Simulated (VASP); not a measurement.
# Mn (Pm-3m) in VASP: further runs

The runs below take Mn through single point, with revPBE.

All numbers are computed with VASP 6.6.1; they aren't measurements. Logs are shortened: lines on timing, memory, paths and dates and some standing lists are left out, and cuts for length are marked.

**1. The cell of the first run**

The structure is cubic, space group Pm-3m (No. 221). Conventional cell: a = 2.297 Å, b = 2.297 Å, c = 2.297 Å, α = 90.00°, β = 90.00°, γ = 90.00°. Mn (site symmetry m-3m) has 6 Mn at 2.30 Å within 3.0 Å.

**2. Single point, revPBE**

Input file INCAR:

```
ALGO     = Normal         # electronic algorithm
EDIFF    = 1E-7           # SCF threshold, eV
ENCUT    = 520            # plane-wave cutoff, eV
GGA      = RE             # functional
ISIF     = 2              # what is computed and relaxed
ISMEAR   = -1             # smearing method
LASPH    = T              # aspherical terms in the spheres
LCHARG   = F              # write CHGCAR
LREAL    = F              # projectors in reciprocal space
LWAVE    = F              # write WAVECAR
NBANDS   = 12             # bands
NELM     = 80             # most SCF steps
PREC     = Accurate       # precision mode
SIGMA    = 0.1            # smearing width, eV
```

Input file KPOINTS:

```
k-points
0
Gamma
  13 13 13
```

Input file POSCAR:

```
Mn
1.0
    2.2973690587      0.0000000000      0.0000000000
    0.0000000000      2.2973690587      0.0000000000
    0.0000000000      0.0000000000      2.2973690587
Mn
1
Direct
    0.0000000000      0.0000000000      0.0000000000
```

Potentials or basis: VASP PAW PBE potentials, release 64 (Mn_pv).

Launch:

```sh
cat potpaw_PBE.64/Mn_pv/POTCAR > POTCAR
mpirun -np 1 vasp_std > vasp.out
```

OUTCAR:

```text
EDIFF = 1E-7
   ENCUT = 520
   GGA = RE
   ISIF = 2
   ISMEAR = -1
   LASPH = T
   LREAL = F
   NELM = 80
   PREC = Accurate

 ion  position               nearest neighbor table
   1  0.000  0.000  0.000-

  LATTYP: Found a simple cubic cell.
 ALAT       =     2.2973690587

  Lattice vectors:

 A1 = (   2.2973690587,   0.0000000000,   0.0000000000)
 A2 = (   0.0000000000,   2.2973690587,   0.0000000000)
 A3 = (   0.0000000000,   0.0000000000,   2.2973690587)

Analysis of symmetry for initial positions (statically):
=====================================================================
 Subroutine PRICEL returns:
 Original cell was already a primitive cell.

 Routine SETGRP: Setting up the symmetry group for a
 simple cubic supercell.

 Subroutine GETGRP returns: Found 48 space group operations
 (whereof 48 operations were pure point group operations)
 out of a pool of 48 trial point group operations.

The static configuration has the point symmetry O_h .

Analysis of symmetry for dynamics (positions and initial velocities):
=====================================================================
 Subroutine PRICEL returns:
 Original cell was already a primitive cell.

 Routine SETGRP: Setting up the symmetry group for a
 simple cubic supercell.

 Subroutine GETGRP returns: Found 48 space group operations
 (whereof 48 operations were pure point group operations)
 out of a pool of 48 trial point group operations.

The dynamic configuration has the point symmetry O_h .

 Subroutine INISYM returns: Found 48 space group operations
 (whereof 48 operations are pure point group operations),
 and found     1 'primitive' translations

----------------------------------------------------------------------------------------

                                     Primitive cell

  volume of cell :      12.1253

  direct lattice vectors                    reciprocal lattice vectors
     2.297369059  0.000000000  0.000000000     0.435280521  0.000000000  0.000000000
     0.000000000  2.297369059  0.000000000     0.000000000  0.435280521  0.000000000
     0.000000000  0.000000000  2.297369059     0.000000000  0.000000000  0.435280521

  length of vectors
     2.297369059  2.297369059  2.297369059     0.435280521  0.435280521  0.435280521

  position of ions in fractional coordinates (direct lattice)
     0.000000000  0.000000000  0.000000000

  ion indices of the primitive-cell ions
   primitive index   ion index
                 1           1

----------------------------------------------------------------------------------------

 KPOINTS: k-points

Automatic generation of k-mesh.
 Grid dimensions read from file:
 generate k-points for:   13   13   13

 Generating k-lattice:

  Cartesian coordinates                     Fractional coordinates (reciprocal lattice)
     0.033483117  0.000000000  0.000000000     0.076923077  0.000000000  0.000000000
     0.000000000  0.033483117  0.000000000     0.000000000  0.076923077  0.000000000
     0.000000000  0.000000000  0.033483117     0.000000000  0.000000000  0.076923077

  Length of vectors
     0.033483117  0.033483117  0.033483117

  Shift w.r.t. Gamma in fractional coordinates (k-lattice)
     0.000000000  0.000000000  0.000000000

 Subroutine IBZKPT returns following result:
 ===========================================

 Found     84 irreducible k-points:

 Following reciprocal coordinates:
            Coordinates               Weight
  0.000000  0.000000  0.000000      1.000000
  0.076923  0.000000  0.000000      6.000000
  0.153846  0.000000  0.000000      6.000000
  0.230769  0.000000  0.000000      6.000000
  0.307692  0.000000  0.000000      6.000000
  0.384615  0.000000  0.000000      6.000000
[... 16 lines left out ...]
  0.307692  0.307692  0.000000     12.000000
  0.384615  0.307692  0.000000     24.000000
 [... further k-points ...]
   k-points           NKPTS =     84   k-points in BZ     NKDIM =     84   number of bands    NBANDS=     12
   number of dos      NEDOS =    301   number of ions     NIONS =      1
   total plane-waves  NPLWV =   5832
   dimension x,y,z NGX =    18 NGY =   18 NGZ =   18
   dimension x,y,z NGXF=    36 NGYF=   36 NGZF=   36
   ions per type =               1
   NGX,Y,Z   is equivalent  to a cutoff of  13.03, 13.03, 13.03 a.u.
   NGXF,Y,Z  is equivalent  to a cutoff of  26.05, 26.05, 26.05 a.u.
 SYSTEM =  unknown system
   PREC   = accura    normal or accurate (medium, high low for compatibility)
   ISTART =      0    job   : 0-new  1-cont  2-samecut
   ICHARG =      2    charge: 1-file 2-atom 10-const
   ISPIN  =      1    spin polarized calculation?
   LNONCOLLINEAR =      F non collinear calculations
   LSORBIT =      F    spin-orbit coupling
   LASPH  =      T    aspherical Exc in radial PAW
   ENCUT  =  520.0 eV  38.22 Ry    6.18 a.u.   4.27  4.27  4.27*2*pi/ulx,y,z
   NELM   =     80;   NELMIN=  2; NELMDL= -5     # of ELM steps
   EDIFF  = 0.1E-06   stopping-criterion for ELM
   LREAL  =      F    real-space projection
   EDIFFG = 0.1E-05   stopping-criterion for IOM
   NSW    =      0    number of steps for IOM
   IBRION =     -1    ionic relax: 0-MD 1-quasi-New 2-CG
   NFREE  =      0    steps in history (QN), initial steepest desc. (CG)
   ISIF   =      2    stress and relaxation
   ISYM   =      2    0-nonsym 1-usesym 2-fastsym
   POTIM  = 0.5000    time-step for ionic-motion
   TEBEG  =    0.0;   TEEND  =   0.0 temperature during run
   PSTRESS=    0.0 pullay stress
   NELECT =      13.0000    total number of electrons
   NUPDOWN=      -1.0000    fix difference up-down
   EMIN   =  10.00;   EMAX   =-10.00  energy-range for DOS
   EFERMI =   0.00;   METHOD = LEGACY
   ISMEAR =    -1;   SIGMA  =   0.10  broadening in eV -4-tet -1-fermi 0-gaus
   EFERMI_NEDOS =   21; number of points for ismear=-14 and -15
   IALGO  =     38    algorithm
   IMIX   =      4    mixing-type and parameters
     AMIX     =   0.40;   BMIX     =  1.00
     AMIX_MAG =   1.60;   BMIX_MAG =  1.00
  volume/ion in A,a.u.               =      12.13        81.83
  Fermi-wavevector in a.u.,A,eV,Ry     =   1.675554  3.166339 38.198116  2.807482
  Thomas-Fermi vector in A             =   2.760153
   LORBIT       =      0    0 simple, 1 ext, 2 COOP (PROOUT), +10 PAW based schemes
   GGA     = RE    functional components
   LHFCALC =     F    Hartree Fock is set to
   AEXX    =    0.0000 exact exchange contribution
   IVDW    =     0    specifies the selected vdW correction
   LEPSILON=     F    determine dielectric tensor
   LRPA    =     F    only Hartree local field effects (RPA)
 non-spin polarized calculation
  energy-cutoff  :      520.00
  volume of cell :       12.13
 maximum number of plane-waves:       341
 NGX is ok and might be reduce to    18
   NGX =  9   NGY =  9   NGZ =  9

 number of electron      13.0000008 magnetization

 Free energy of the ion-electron system (eV)
  ---------------------------------------------------
  ext. energy  EPLUGINS =         0.00000000
  ---------------------------------------------------
  free energy    TOTEN  =        -7.66428535 eV

  energy without entropy =       -7.60185920  energy(sigma->0) =       -7.63307227

 E-fermi :   9.3077     XC(G=0): -13.0927

 val. band max:        9.2800894671   @ k =   0.3846   0.3846   0.0769
 cond. band min:       9.3118192862   @ k =   0.3846   0.3077   0.0000
 fundamental gap:      0.0317298191
 Fermi energy:         9.3076833840

 k-point     1 :       0.0000    0.0000    0.0000
  band No.  band energies     occupation
      1     -38.4668      2.00000
      2     -38.4668      2.00000
      3     -38.4668      2.00000
      4       1.3924      2.00000
      5       5.7271      2.00000
      6       5.7271      2.00000
      7      10.9247      0.00000
      8      10.9247      0.00000
      9      10.9247      0.00000
     10      29.4576      0.00000
     11      29.4576      0.00000
     12      29.4576      0.00000

 k-point     2 :       0.0769    0.0000    0.0000
  band No.  band energies     occupation
      1     -38.5152      2.00000
      2     -38.4627      2.00000
      3     -38.4627      2.00000
      4       1.5829      2.00000
      5       5.7649      2.00000
      6       5.8522      2.00000
      7      10.8100      0.00000
      8      10.8100      0.00000
      9      10.9336      0.00000
     10      27.6252      0.00000
     11      29.7410      0.00000
     12      29.7410      0.00000

 k-point     3 :       0.1538    0.0000    0.0000
  band No.  band energies     occupation
      1     -38.6484      2.00000
      2     -38.4513      2.00000
      3     -38.4513      2.00000
      4       2.1307      2.00000
      5       5.8710      2.00000
      6       6.2103      2.00000
      7      10.5028      0.00001
      8      10.5028      0.00001
      9      10.9584      0.00000
     10      24.6183      0.00000
     11      30.5561      0.00000
     12      30.5561      0.00000
[... 286 lines left out ...]
 k-point    23 :       0.3077    0.3077    0.0000
  band No.  band energies     occupation
      1     -38.9698      2.00000
      2     -38.9485      2.00000
      3     -38.3710      2.00000
      4       5.2269      2.00000
      5       6.6109      2.00000
      6       8.8415      1.98127
      7       9.8297      0.01076
      8       9.9709      0.00263
      9      10.1766      0.00034
     10      19.6692      0.00000
     11      23.4510      0.00000
     12      31.9393      0.00000

 k-point    24 :       0.3846    0.3077    0.0000
  band No.  band energies     occupation
      1     -39.1128      2.00000
      2     -38.9387      2.00000
      3     -38.3572      2.00000
      4       5.2954      2.00000
      5       6.6750      2.00000
      6       9.3118      0.97932
      7       9.5947      0.10732
      8       9.9704      0.00264
      9      11.3823      0.00000
     10      17.9427      0.00000
     11      23.8559      0.00000
     12      29.8553      0.00000

 [... further k-points ...]
[... 5 lines left out ...]
  --------------------------------------------------------------------------------------
  -------------------------------------------------------------------------------------
  Total        0.0161541      0.0161541      0.0161541      0.0000000      0.0000000      0.0000000
  in kB        2.1345202      2.1345202      2.1345202      0.0000000      0.0000000      0.0000000
  external PRESSURE =       2.1345202 kB  Pullay stress =       0.0000000 kB

 VOLUME and BASIS-vectors are now :
 -----------------------------------------------------------------------------
  energy-cutoff  :      520.00
  volume of cell :       12.13
      direct lattice vectors                 reciprocal lattice vectors
     2.297369059  0.000000000  0.000000000     0.435280521  0.000000000  0.000000000
     0.000000000  2.297369059  0.000000000     0.000000000  0.435280521  0.000000000
     0.000000000  0.000000000  2.297369059     0.000000000  0.000000000  0.435280521

 POSITION                                       TOTAL-FORCE (eV/Angst)
 -----------------------------------------------------------------------------------
      0.00000      0.00000      0.00000         0.000000      0.000000      0.000000
 -----------------------------------------------------------------------------------
    total drift:                                0.000000      0.000000      0.000000

  FREE ENERGIE OF THE ION-ELECTRON SYSTEM (eV)
  ---------------------------------------------------
  free  energy   TOTEN  =        -7.6642853469 eV

  energy  without entropy=       -7.6018591954  energy(sigma->0) =       -7.63307227
```

Wall time 6.4 s (1 thread of Intel Xeon Platinum 8488C (Sapphire Rapids), shared host); peak memory 0.12 GiB.

Results:

```yaml
Free_energy: -7.6643 eV
Pressure: 0.2 GPa
```

Caveat: the PAW data sets were made with another functional, which shifts forces and pressure a little; the run has no spin polarisation. Spin polarisation is off, so any magnetic state and its effect on volume and gap are missing.

**3. Single point, revPBE (volume scaled by 0.88)**

Input file INCAR:

```
SYSTEM = Mn
  PREC = Accurate
  ENCUT = 520
  EDIFF = 1E-6
  ISMEAR = -1
  SIGMA = 0.1
  LREAL = .FALSE.
  LASPH = .TRUE.
  NELM = 100
  ALGO = Normal
  ISIF = 2
  LWAVE = .FALSE.
  LCHARG = .FALSE.
  GGA = RE
  NBANDS = 12
```

Input file KPOINTS:

```
regular mesh
0
G
  15 15 15
  0 0 0
```

Input file POSCAR:

```
Mn
1.0
    2.2015319454      0.0000000000      0.0000000000
    0.0000000000      2.2015319454      0.0000000000
    0.0000000000      0.0000000000      2.2015319454
Mn
1
Direct
    0.0000000000      0.0000000000      0.0000000000
```

Potentials or basis: VASP PAW PBE potentials, release 64 (Mn_pv).

Launch:

```sh
cat potpaw_PBE.64/Mn_pv/POTCAR > POTCAR
mpirun -np 1 vasp_std > vasp.out
```

Run time: 4.2 s. Hardware: 1 thread of Intel Xeon Platinum 8488C (Sapphire Rapids), shared host; peak memory 0.12 GiB.

Results (log left out):

| Item | Value |
| --- | --- |
| Free energy | -7.5250 eV |
| Pressure | 34.3 GPa |

Levels at points of the mesh, in eV from the Fermi level:
```csv
k point,band 2,band 3,band 4,band 5,band 6,band 7,band 8,band 9,band 10,band 11
"(0.00, 0.00, 0.00)",-47.74,-47.74,-8.54,-4.25,-4.25,1.92,1.92,1.92,21.80,21.80
```

Caveat: the PAW data sets were made with another functional, which shifts forces and pressure a little; the run has no spin polarisation.

**4. Single point, revPBE (volume scaled by 0.92)**

Input file INCAR:

```
SYSTEM = Mn
PREC     = Accurate       ! precision mode
ENCUT    = 520            ! plane-wave cutoff, eV
EDIFF    = 1E-7           ! SCF threshold, eV
ISMEAR   = -1             ! smearing method
SIGMA    = 0.1            ! smearing width, eV
LREAL    = .FALSE.        ! projectors in reciprocal space
LASPH    = .TRUE.         ! aspherical terms in the spheres
NELM     = 80             ! most SCF steps
ALGO     = Normal         ! electronic algorithm
ISIF     = 2              ! what is computed and relaxed
LWAVE    = .FALSE.        ! write WAVECAR
LCHARG   = .FALSE.        ! write CHGCAR
GGA      = RE             ! functional
NBANDS   = 12             ! bands
```

Input file KPOINTS:

```
Automatic mesh
0
G
  15 15 15
  0 0 0
```

Input file POSCAR:

```
Mn
1.0
    2.2343954762      0.0000000000      0.0000000000
    0.0000000000      2.2343954762      0.0000000000
    0.0000000000      0.0000000000      2.2343954762
Mn
1
Direct
    0.0000000000      0.0000000000      0.0000000000
```

Launch:

```sh
cat potpaw_PBE.64/Mn_pv/POTCAR > POTCAR
mpirun -np 1 vasp_std > vasp.out
```

It took 11 s on 1 thread of Intel Xeon Platinum 8488C (Sapphire Rapids), shared host; peak memory 0.13 GiB.

It converged, with:

- Free energy: -7.6074 eV
- Pressure: 20.4 GPa

Levels at points of the mesh, in eV from the Fermi level:
```csv
k point,band 3,band 4,band 5,band 6,band 7,band 8,band 9,band 10
"(0.00, 0.00, 0.00)",-47.76,-8.33,-4.01,-4.01,1.80,1.80,1.80,21.21
```

Caveat: the PAW data sets were made with another functional, which shifts forces and pressure a little; the run has no spin polarisation.

**5. Single point, revPBE (volume scaled by 0.96)**

Input file INCAR:

```
SYSTEM = Mn
PREC = Accurate ; ENCUT = 520
EDIFF = 1E-6 ; ISMEAR = -1
SIGMA = 0.1 ; LREAL = .False.
LASPH = .True. ; NELM = 80
ALGO = Normal ; ISIF = 2
LWAVE = .False. ; LCHARG = .False.
GGA = RE ; NBANDS = 12
```

Input file KPOINTS:

```
regular mesh
0
Gamma
  15 15 15
  0 0 0
```

Input file POSCAR:

```
Mn
1.0
    2.2663197247      0.0000000000      0.0000000000
    0.0000000000      2.2663197247      0.0000000000
    0.0000000000      0.0000000000      2.2663197247
Mn
1
Direct
    0.0000000000      0.0000000000      0.0000000000
```

Launch:

```sh
cat potpaw_PBE.64/Mn_pv/POTCAR > POTCAR
mpirun -np 1 vasp_std > vasp.out
```

It took 9.1 s on 1 thread of Intel Xeon Platinum 8488C (Sapphire Rapids), shared host; peak memory 0.13 GiB.

Results (log left out):

* Free energy: -7.6518 eV
* Pressure: 9.2 GPa

Levels at points of the mesh, in eV from the Fermi level:
| k point | band 2 | band 3 | band 4 | band 5 | band 6 | band 7 | band 8 | band 9 | band 10 | band 11 |
| --- | --- | --- | --- | --- | --- | --- | --- | --- | --- | --- |
| (0.00, 0.00, 0.00) | -47.78 | -47.78 | -8.13 | -3.80 | -3.80 | 1.70 | 1.70 | 1.70 | 20.65 | 20.65 |

Caveat: the PAW data sets were made with another functional, which shifts forces and pressure a little; the run has no spin polarisation.

**6. Overview**

| cell | k mesh | gap on the mesh (eV) | pressure (GPa) |
| --- | --- | --- | --- |
| a = 2.297 Å, 1 atom | 13 × 13 × 13 | none | 0.2 |
| a = 2.202 Å, 1 atom | 15 × 15 × 15 | none | 34.3 |
| a = 2.234 Å, 1 atom | 15 × 15 × 15 | none | 20.4 |
| a = 2.266 Å, 1 atom | 15 × 15 × 15 | none | 9.2 |

Alike in all rows: task single point; level revPBE; potentials or basis VASP PAW PBE potentials, release 64 (Mn_pv); no spin polarisation; cutoff (eV) 520; smearing fermi-dirac 0.1 eV.

Caveats: the PAW data sets were made with another functional, which shifts forces and pressure a little; the run has no spin polarisation.

Total energies depend on the potentials used, so only differences within one code and one set of settings carry meaning.
